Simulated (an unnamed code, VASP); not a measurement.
# MnAs in VASP and in the unnamed code

The input INCAR:

```
SYSTEM = MnAs
PREC = Accurate
ENCUT = 520
EDIFF = 1E-6
ISMEAR = 0
SIGMA = 0.05
LREAL = .FALSE.
LASPH = .TRUE.
NELM = 150
ALGO = Normal
ISIF = 2
LWAVE = .FALSE.
LCHARG = .FALSE.
ISPIN = 2
MAGMOM = 3.37 0
LORBIT = 11
LMAXMIX = 4
GGA = PS
NBANDS = 20
```

The input KPOINTS:

```
regular mesh
0
G
  12 12 12
  0 0 0
```

POSCAR

```
MnAs
1.0
    0.0000000000      2.7112944771      2.7112944771
    2.7112944771      0.0000000000      2.7112944771
    2.7112944771      2.7112944771      0.0000000000
Mn As
1 1
Direct
    0.0000000000      0.0000000000      0.0000000000
    0.2500000000      0.2500000000      0.2500000000
```

Input for the unnamed code:

```yaml
crystal:
  lattice:
    - [0.0, 2.7112944771, 2.7112944771]
    - [2.7112944771, 0.0, 2.7112944771]
    - [2.7112944771, 2.7112944771, 0.0]
  atoms:
    - { symbol: Mn, position: [0.0, 0.0, 0.0], spin: 3.37 }
    - { symbol: As, position: [0.25, 0.25, 0.25] }
basis:
  ecutwfc: 420
  ecutrho_ratio: 4
kpoints:
  mp_grid: { grid: [12, 12, 12] }
hamiltonian:
  xc: pbesol
scf:
  occupations: { method: gaussian, width: 0.05 }
output:
  forces: true
  stress: true
  eigenvalues: true
  populations: true
magnetization:
  spin_polarized: true
```

Alike in both runs: task single point; functional PBEsol; k mesh 12 × 12 × 12; occupations gaussian, width 0.05 eV; collinear spin.

|  | VASP | unnamed code |
| --- | --- | --- |
| version | VASP 6.6.1 | unnamed code |
| potentials or method | VASP PAW PBE potentials, release 64 (Mn_pv, As) | scalar-relativistic, plane waves, PAW |
| plane-wave cutoff (eV) | 520 | 420 |
| valence electrons in the cell | 18 | 30 |

VASP gave:

```
pressure (GPa)                                                : 2.8
net moment per atom (μB)                                      : 1.58
size of the moment on the site where the two differ most (μB) : 3.15
```

Question: What did the unnamed code give for the same quantities?

Answer: Pressure (GPa): 2.8; net moment per atom (μB): 1.58; size of the moment on the site where the two differ most (μB): 3.00.

VASP's potentials were made for PBE, not for PBEsol. Site moments also hang on the region over which each program counts them. With one functional, cell and mesh, what is left measures potentials, basis and numerics. VASP's potentials hold 18 valence electrons a cell and the unnamed code's 30, so a difference there can come from the potentials and not from the codes.
